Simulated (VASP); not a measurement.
# Co3Si (P6_3mc) in VASP: a series of runs

Runs on Co3Si. Level: PBEsol. Tasks: single point.

Program: VASP 6.6.1. These are calculated values, not measurements. Logs are shortened: lines on timing, memory, paths and dates and some standing lists are left out, and cuts for length are marked.

### 1 The cell of the first run

The structure is hexagonal, space group P6_3mc (No. 186). The conventional cell has a = 4.889 Å, b = 4.889 Å, c = 3.904 Å, α = 90.00°, β = 90.00°, γ = 120.00°. Within 2.9 Å of Co (site symmetry m) lie 4 Si at 2.17 to 2.66 Å and 8 Co at 2.41 to 2.45 Å. Within 2.9 Å of Si (site symmetry 3m) lie 12 Co at 2.17 to 2.66 Å.

### 2 Single point, PBEsol (all Si atoms moved -0.300 Å, as atom 7 along Cartesian [0 0 1])

Input file INCAR:

```
PREC = Accurate ; ENCUT = 520
EDIFF = 1E-7 ; ISMEAR = 0
SIGMA = 0.15 ; LREAL = False
LASPH = True ; NELM = 100
ALGO = Fast ; ISIF = 2
LWAVE = False ; LCHARG = False
GGA = PS ; NBANDS = 41
```

Input file KPOINTS:

```
regular mesh
0
Gamma
  12 12 10
```

Input file POSCAR:

```
Co3Si
1.0
    4.8891302239      0.0000000000      0.0000000000
   -2.4445651119      4.2341109763      0.0000000000
    0.0000000000      0.0000000000      3.9040737741
Co Si
6 2
Direct
    0.1664189026      0.3328378052      0.7500000000
    0.6671621948      0.8335810974      0.7500000000
    0.1664189026      0.8335810974      0.7500000000
    0.8335810974      0.6671621948      0.2500000000
    0.3328378052      0.1664189026      0.2500000000
    0.8335810974      0.1664189026      0.2500000000
    0.6666666667      0.3333333333      0.6731571898
    0.3333333333      0.6666666667      0.1731571898
```

Potentials or basis: VASP PAW PBE potentials, release 64 (Co, Si).

Launch:

```console
cat potpaw_PBE.64/Co/POTCAR potpaw_PBE.64/Si/POTCAR > POTCAR
mpirun -np 1 vasp_std > vasp.out
```

OUTCAR:

```text
PREC = Accurate
   ENCUT = 520
   EDIFF = 1E-7
   ISMEAR = 0
   LREAL = False
   LASPH = True
   NELM = 100
   ISIF = 2
   GGA = PS

 ion  position               nearest neighbor table
   1  0.166  0.333  0.750-   8 2.17   5 2.41   5 2.41   6 2.41   6 2.41   3 2.44   2 2.44   3 2.45
                             2 2.45   7 2.46   7 2.46   8 2.66
   2  0.667  0.834  0.750-   8 2.17   4 2.41   4 2.41   6 2.41   6 2.41   3 2.44   1 2.44   3 2.45
                             1 2.45   7 2.46   7 2.46   8 2.66
   3  0.166  0.834  0.750-   8 2.17   5 2.41   5 2.41   4 2.41   4 2.41   1 2.44   2 2.44   1 2.45
                             2 2.45   7 2.46   7 2.46   8 2.66
   4  0.834  0.667  0.250-   7 2.17   2 2.41   2 2.41   3 2.41   3 2.41   6 2.44   5 2.44   6 2.45
                             5 2.45   8 2.46   8 2.46   7 2.66
   5  0.333  0.166  0.250-   7 2.17   1 2.41   1 2.41   3 2.41   3 2.41   6 2.44   4 2.44   6 2.45
                             4 2.45   8 2.46   8 2.46   7 2.66
   6  0.834  0.166  0.250-   7 2.17   2 2.41   2 2.41   1 2.41   1 2.41   4 2.44   5 2.44   4 2.45
                             5 2.45   8 2.46   8 2.46   7 2.66
   7  0.667  0.333  0.673-   6 2.17   4 2.17   5 2.17   2 2.46   1 2.46   3 2.46   3 2.46   2 2.46
                             1 2.46   6 2.66   4 2.66   5 2.66
   8  0.333  0.667  0.173-   3 2.17   1 2.17   2 2.17   5 2.46   4 2.46   6 2.46   6 2.46   5 2.46
                             4 2.46   3 2.66   1 2.66   2 2.66

  LATTYP: Found a hexagonal cell.
 ALAT       =     4.8891302239
 C/A-ratio  =     0.7985211265

  Lattice vectors:

 A1 = (   4.8891302239,   0.0000000000,   0.0000000000)
 A2 = (  -2.4445651119,   4.2341109763,   0.0000000000)
 A3 = (   0.0000000000,   0.0000000000,   3.9040737741)

Analysis of symmetry for initial positions (statically):
=====================================================================
 Subroutine PRICEL returns:
 Original cell was already a primitive cell.

 Routine SETGRP: Setting up the symmetry group for a
 hexagonal supercell.

 Subroutine GETGRP returns: Found 12 space group operations
 (whereof  6 operations were pure point group operations)
 out of a pool of 24 trial point group operations.

The static configuration has the point symmetry C_3v.
 The point group associated with its full space group is C_6v.

Analysis of symmetry for dynamics (positions and initial velocities):
=====================================================================
 Subroutine PRICEL returns:
 Original cell was already a primitive cell.

 Routine SETGRP: Setting up the symmetry group for a
 hexagonal supercell.

 Subroutine GETGRP returns: Found 12 space group operations
 (whereof  6 operations were pure point group operations)
 out of a pool of 24 trial point group operations.

The dynamic configuration has the point symmetry C_3v.
 The point group associated with its full space group is C_6v.

 Subroutine INISYM returns: Found 12 space group operations
 (whereof  6 operations are pure point group operations),
 and found     1 'primitive' translations

----------------------------------------------------------------------------------------

                                     Primitive cell

  volume of cell :      80.8187

  direct lattice vectors                    reciprocal lattice vectors
     4.889130224  0.000000000  0.000000000     0.204535358  0.118088544  0.000000000
    -2.444565112  4.234110976  0.000000000     0.000000000  0.236177088  0.000000000
     0.000000000  0.000000000  3.904073774     0.000000000  0.000000000  0.256142701

  length of vectors
     4.889130224  4.889130224  3.904073774     0.236177088  0.236177088  0.256142701

  position of ions in fractional coordinates (direct lattice)
     0.166418903  0.332837805  0.750000000
     0.667162195  0.833581097  0.750000000
     0.166418903  0.833581097  0.750000000
     0.833581097  0.667162195  0.250000000
     0.332837805  0.166418903  0.250000000
     0.833581097  0.166418903  0.250000000
     0.666666667  0.333333333  0.673157190
     0.333333333  0.666666667  0.173157190

  ion indices of the primitive-cell ions
   primitive index   ion index
                 1           1
                 2           2
                 3           3
                 4           4
                 5           5
                 6           6
                 7           7
                 8           8

----------------------------------------------------------------------------------------

 KPOINTS: regular mesh

Automatic generation of k-mesh.
 Grid dimensions read from file:
 generate k-points for:   12   12   10

 Generating k-lattice:

  Cartesian coordinates                     Fractional coordinates (reciprocal lattice)
     0.017044613  0.009840712  0.000000000     0.083333333  0.000000000  0.000000000
     0.000000000  0.019681424  0.000000000     0.000000000  0.083333333  0.000000000
     0.000000000  0.000000000  0.025614270     0.000000000  0.000000000  0.100000000

  Length of vectors
     0.019681424  0.019681424  0.025614270

  Shift w.r.t. Gamma in fractional coordinates (k-lattice)
     0.000000000  0.000000000  0.000000000

 Subroutine IBZKPT returns following result:
 ===========================================

 Found    114 irreducible k-points:

 Following reciprocal coordinates:
            Coordinates               Weight
  0.000000  0.000000  0.000000      1.000000
  0.083333  0.000000  0.000000      6.000000
  0.166667 -0.000000  0.000000      6.000000
  0.250000  0.000000  0.000000      6.000000
  0.333333  0.000000  0.000000      6.000000
  0.416667  0.000000  0.000000      6.000000
[... 16 lines left out ...]
  0.250000  0.000000  0.100000     12.000000
  0.333333  0.000000  0.100000     12.000000
 [... further k-points ...]
   k-points           NKPTS =    114   k-points in BZ     NKDIM =    114   number of bands    NBANDS=     41
   number of dos      NEDOS =    301   number of ions     NIONS =      8
   total plane-waves  NPLWV =  38880
   dimension x,y,z NGX =    36 NGY =   36 NGZ =   30
   dimension x,y,z NGXF=    72 NGYF=   72 NGZF=   60
   ions per type =               6   2
   NGX,Y,Z   is equivalent  to a cutoff of  12.24, 12.24, 12.77 a.u.
   NGXF,Y,Z  is equivalent  to a cutoff of  24.48, 24.48, 25.55 a.u.
 SYSTEM =  unknown system
   PREC   = accura    normal or accurate (medium, high low for compatibility)
   ISTART =      0    job   : 0-new  1-cont  2-samecut
   ICHARG =      2    charge: 1-file 2-atom 10-const
   ISPIN  =      1    spin polarized calculation?
   LNONCOLLINEAR =      F non collinear calculations
   LSORBIT =      F    spin-orbit coupling
   LASPH  =      T    aspherical Exc in radial PAW
   ENCUT  =  520.0 eV  38.22 Ry    6.18 a.u.   9.09  9.09  7.26*2*pi/ulx,y,z
   NELM   =    100;   NELMIN=  2; NELMDL= -5     # of ELM steps
   EDIFF  = 0.1E-06   stopping-criterion for ELM
   LREAL  =      F    real-space projection
   EDIFFG = 0.1E-05   stopping-criterion for IOM
   NSW    =      0    number of steps for IOM
   IBRION =     -1    ionic relax: 0-MD 1-quasi-New 2-CG
   NFREE  =      0    steps in history (QN), initial steepest desc. (CG)
   ISIF   =      2    stress and relaxation
   ISYM   =      2    0-nonsym 1-usesym 2-fastsym
   POTIM  = 0.5000    time-step for ionic-motion
   TEBEG  =    0.0;   TEEND  =   0.0 temperature during run
   PSTRESS=    0.0 pullay stress
   NELECT =      62.0000    total number of electrons
   NUPDOWN=      -1.0000    fix difference up-down
   EMIN   =  10.00;   EMAX   =-10.00  energy-range for DOS
   EFERMI =   0.00;   METHOD = LEGACY
   ISMEAR =     0;   SIGMA  =   0.15  broadening in eV -4-tet -1-fermi 0-gaus
   EFERMI_NEDOS =   21; number of points for ismear=-14 and -15
   IALGO  =     68    algorithm
   IMIX   =      4    mixing-type and parameters
     AMIX     =   0.40;   BMIX     =  1.00
     AMIX_MAG =   1.60;   BMIX_MAG =  1.00
  volume/ion in A,a.u.               =      10.10        68.17
  Fermi-wavevector in a.u.,A,eV,Ry     =   1.498654  2.832046 30.558202  2.245964
  Thomas-Fermi vector in A             =   2.610385
   LORBIT       =      0    0 simple, 1 ext, 2 COOP (PROOUT), +10 PAW based schemes
   GGA     = PS    functional components
   LHFCALC =     F    Hartree Fock is set to
   AEXX    =    0.0000 exact exchange contribution
   IVDW    =     0    specifies the selected vdW correction
   LEPSILON=     F    determine dielectric tensor
   LRPA    =     F    only Hartree local field effects (RPA)
 non-spin polarized calculation
 RMM-DIIS sequential band-by-band and
 Gauss-broadening in eV      SIGMA  =   0.15
  energy-cutoff  :      520.00
  volume of cell :       80.82
 maximum number of plane-waves:      2202
   NGX = 19   NGY = 19   NGZ = 15

 number of electron      61.9999958 magnetization

 Free energy of the ion-electron system (eV)
  ---------------------------------------------------
  ext. energy  EPLUGINS =         0.00000000
  ---------------------------------------------------
  free energy    TOTEN  =       -59.77947938 eV

  energy without entropy =      -59.67824822  energy(sigma->0) =      -59.72886380

 E-fermi :  11.9469     XC(G=0): -13.6717

 val. band max:       11.9465454211   @ k =   0.3333   0.0833   0.5000
 cond. band min:      11.9503754283   @ k =   0.3333   0.0000   0.5000
 fundamental gap:      0.0038300072
 Fermi energy:        11.9468544406

 k-point     1 :       0.0000    0.0000    0.0000
  band No.  band energies     occupation
      1      -0.2201      2.00000
      2       3.6455      2.00000
      3       6.6633      2.00000
      4       7.0814      2.00000
      5       7.0814      2.00000
      6       7.0953      2.00000
[... 33 lines left out ...]
     40      16.9997      0.00000
     41      19.1254      0.00000

 k-point     2 :       0.0833    0.0000    0.0000
  band No.  band energies     occupation
      1      -0.1649      2.00000
      2       3.6106      2.00000
      3       6.5947      2.00000
      4       6.7063      2.00000
      5       6.7298      2.00000
      6       7.3300      2.00000
[... 33 lines left out ...]
     40      16.9324      0.00000
     41      18.8832      0.00000

 k-point     3 :       0.1667   -0.0000    0.0000
  band No.  band energies     occupation
      1      -0.0012      2.00000
      2       3.4869      2.00000
      3       6.1416      2.00000
      4       6.3561      2.00000
      5       6.7863      2.00000
      6       7.3785      2.00000
[... 33 lines left out ...]
     40      16.7851      0.00000
     41      18.3872      0.00000

 k-point     4 :       0.2500    0.0000    0.0000
  band No.  band energies     occupation
      1       0.2641      2.00000
      2       3.2322      2.00000
      3       5.7613      2.00000
      4       6.0631      2.00000
      5       6.9133      2.00000
      6       7.3619      2.00000
[... 825 lines left out ...]
     40      16.6718      0.00000
     41      18.4679      0.00000

 k-point    23 :       0.2500    0.0000    0.1000
  band No.  band energies     occupation
      1       0.3549      2.00000
      2       3.2432      2.00000
      3       5.7528      2.00000
      4       6.1260      2.00000
      5       6.8441      2.00000
      6       7.3291      2.00000
[... 33 lines left out ...]
     40      16.9295      0.00000
     41      18.1187      0.00000

 k-point    24 :       0.3333    0.0000    0.1000
  band No.  band energies     occupation
      1       0.7031      2.00000
      2       2.8786      2.00000
      3       5.5236      2.00000
      4       5.9123      2.00000
      5       6.9187      2.00000
      6       7.3204      2.00000
[... 33 lines left out ...]
     40      16.9376      0.00000
     41      18.1918      0.00000

 [... further k-points ...]

------------------------ aborting loop because EDIFF is reached ----------------------------------------

  FORCE on cell =-STRESS in cart. coord.  units (eV):
  Direction    XX          YY          ZZ          XY          YZ          ZX
  --------------------------------------------------------------------------------------
  -------------------------------------------------------------------------------------
  Total        2.0109070      2.0109070      6.1257625      0.0000000      0.0000000      0.0000000
  in kB       39.8649020     39.8649020    121.4391940      0.0000000      0.0000000      0.0000000
  external PRESSURE =      67.0563327 kB  Pullay stress =       0.0000000 kB

 VOLUME and BASIS-vectors are now :
 -----------------------------------------------------------------------------
  energy-cutoff  :      520.00
  volume of cell :       80.82
      direct lattice vectors                 reciprocal lattice vectors
     4.889130224  0.000000000  0.000000000     0.204535358  0.118088544  0.000000000
    -2.444565112  4.234110976  0.000000000     0.000000000  0.236177088  0.000000000
     0.000000000  0.000000000  3.904073774     0.000000000  0.000000000  0.256142701

 POSITION                                       TOTAL-FORCE (eV/Angst)
 -----------------------------------------------------------------------------------
      0.00000      1.40927      2.92806        -0.000000     -0.666206     -1.262058
      1.22410      3.52947      2.92806         0.576952      0.333103     -1.262058
     -1.22410      3.52947      2.92806        -0.576952      0.333103     -1.262058
      2.44457      2.82484      0.97602         0.000000      0.666206     -1.262058
      1.22047      0.70464      0.97602        -0.576952     -0.333103     -1.262058
      3.66866      0.70464      0.97602         0.576952     -0.333103     -1.262058
      2.44457      1.41137      2.62806         0.000000     -0.000000      3.786175
     -0.00000      2.82274      0.67602        -0.000000     -0.000000      3.786175
 -----------------------------------------------------------------------------------
    total drift:                               -0.000001     -0.000002      0.000532

  FREE ENERGIE OF THE ION-ELECTRON SYSTEM (eV)
  ---------------------------------------------------
  free  energy   TOTEN  =       -59.7794793782 eV

  energy  without entropy=      -59.6782482233  energy(sigma->0) =      -59.72886380
```

Wall time 4 min (1 thread of Intel Xeon 6975P-C (Granite Rapids), shared host); peak memory 0.39 GiB.

Results:

- Free energy: -59.7795 eV
- Pressure: 6.7 GPa
- Largest force: 3.786 eV/Å
- Band gap on the k mesh: zero (bands 31 and 32 overlap by 0.57 eV)

Forces on the atoms (eV/Å):
```
Co   0.000 -0.666 -1.262
Co   0.577  0.333 -1.262
Co  -0.577  0.333 -1.262
Co   0.000  0.666 -1.262
Co  -0.577 -0.333 -1.262
Co   0.577 -0.333 -1.262
Si   0.000  0.000  3.786
Si   0.000  0.000  3.786
```

Caveat: the cell differs from its parent crystal (all Si atoms moved -0.300 Å, as atom 7 along Cartesian [0 0 1]); the stress differs along the axes, from 4 to 12 GPa; the PAW data sets were made with another functional, which shifts forces and pressure a little. Spin polarisation is off, so any magnetic state and its effect on volume and gap are missing.

### 3 Single point, PBEsol (all Si atoms moved +0.225 Å, as atom 7 along Cartesian [0 0 1])

Input file INCAR:

```
ALGO = Fast ; EDIFF = 1E-6
ENCUT = 520 ; GGA = PS
ISIF = 2 ; ISMEAR = 0
LASPH = T ; LCHARG = F
LREAL = F ; LWAVE = F
NBANDS = 41 ; NELM = 100
PREC = Accurate ; SIGMA = 0.15
```

Input file KPOINTS:

```
k-points
0
Gamma
  12 12 10
```

POSCAR, as its differences from that of step 2:

```diff
@@ -14,3 +14,3 @@
     0.8335810974      0.1664189026      0.2500000000
-    0.6666666667      0.3333333333      0.6731571898
-    0.3333333333      0.6666666667      0.1731571898
+    0.6666666667      0.3333333333      0.8076321076
+    0.3333333333      0.6666666667      0.3076321076
```

Potentials or basis: VASP PAW PBE potentials, release 64 (Co, Si).

Launch:

```console
cat potpaw_PBE.64/Co/POTCAR potpaw_PBE.64/Si/POTCAR > POTCAR
mpirun -np 1 vasp_std > vasp.out
```

Run time: 3.5 min. Hardware: 1 thread of Intel Xeon 6975P-C (Granite Rapids), shared host; peak memory 0.39 GiB.

Results (log left out):

```yaml
Free_energy: -60.2623 eV
Pressure: 3.7 GPa
Largest_force: 2.678 eV/Å
Band_gap_on_the_k_mesh: zero (bands 31 and 32 overlap by 0.58 eV)
```

Forces on the atoms (eV/Å):
```
Co   0.000 -0.373  0.893
Co   0.323  0.187  0.893
Co  -0.323  0.187  0.893
Co   0.000  0.373  0.893
Co  -0.323 -0.187  0.893
Co   0.323 -0.187  0.893
Si   0.000  0.000 -2.678
Si   0.000  0.000 -2.678
```

Stress tensor (GPa, compression positive):
```
2.12 0.00 0.00
0.00 2.12 0.00
0.00 0.00 6.88
```

Levels at points of the mesh, in eV from the Fermi level:
| k point | band 28 | band 29 | band 30 | band 31 | band 32 | band 33 | band 34 | band 35 |
| --- | --- | --- | --- | --- | --- | --- | --- | --- |
| (0.00, 0.00, 0.00) | -0.43 | -0.43 | -0.21 | 0.41 | 0.59 | 0.61 | 0.89 | 1.17 |
| (0.50, 0.00, 0.00) | -0.60 | -0.52 | -0.29 | -0.29 | 0.38 | 0.44 | 1.23 | 2.20 |
| (0.00, 0.00, 0.50) | -0.31 | -0.31 | -0.31 | 0.10 | 0.10 | 0.54 | 0.54 | 0.62 |
| (0.50, 0.00, 0.50) | -0.78 | -0.29 | -0.29 | 0.00 | 0.00 | 0.26 | 0.26 | 0.98 |

Caveat: the cell differs from its parent crystal (all Si atoms moved +0.225 Å, as atom 7 along Cartesian [0 0 1]); the cell stands under pressure; the PAW data sets were made with another functional, which shifts forces and pressure a little.
